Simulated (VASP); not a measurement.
A run of VASP 6.6.1 is set up as follows.

INCAR

```
SYSTEM = AlCu
PREC     = Accurate       ! precision mode
ENCUT    = 520            ! plane-wave cutoff, eV
EDIFF    = 1E-6           ! SCF threshold, eV
ISMEAR   = 0              ! smearing method
SIGMA    = 0.1            ! smearing width, eV
LREAL    = .False.        ! projectors in reciprocal space
LASPH    = .True.         ! aspherical terms in the spheres
NELM     = 60             ! most SCF steps
ALGO     = Normal         ! electronic algorithm
ISIF     = 2              ! what is computed and relaxed
LWAVE    = .False.        ! write WAVECAR
LCHARG   = .True.         ! write CHGCAR
GGA      = PE             ! functional
LELF     = .True.         ! ELF
LVHAR    = .True.       
NBANDS   = 14             ! bands
```

File KPOINTS:

```
regular mesh
0
Gamma
  6 6 6
  0 0 0
```

POSCAR

```
AlCu
1.0
    1.3589972300      0.7846174200      4.4384663700
   -1.3589972300      0.7846174200      4.4384663700
    0.0000000000     -1.5692348400      4.4384663700
Al Cu
1 1
Direct
    0.5000000000      0.5000000000      0.5000000000
    0.0000000000      0.0000000000      0.0000000000
```

Potentials or basis: VASP PAW PBE potentials, release 64 (Al, Cu).

Launch:

```bash
$ cat potpaw_PBE.64/Al/POTCAR potpaw_PBE.64/Cu/POTCAR > POTCAR
$ mpirun -np 1 vasp_std > vasp.out
```

(1) What does it give for the band gap on the k mesh?

(2) Estimate the pressure.

## Answers

(1) zero (band 7 reaches 7.75 eV, above the bottom of band 8 at 7.13 eV).

(2) -4.2 GPa.

Caveat: the k points lie up to 0.45 Å⁻¹ apart.

Run time: the PBE single point behind this (2 atoms in its input) took 51 s of wall time on one MPI rank of AMD EPYC 7R13. The host was shared with other jobs, which can slow a run.
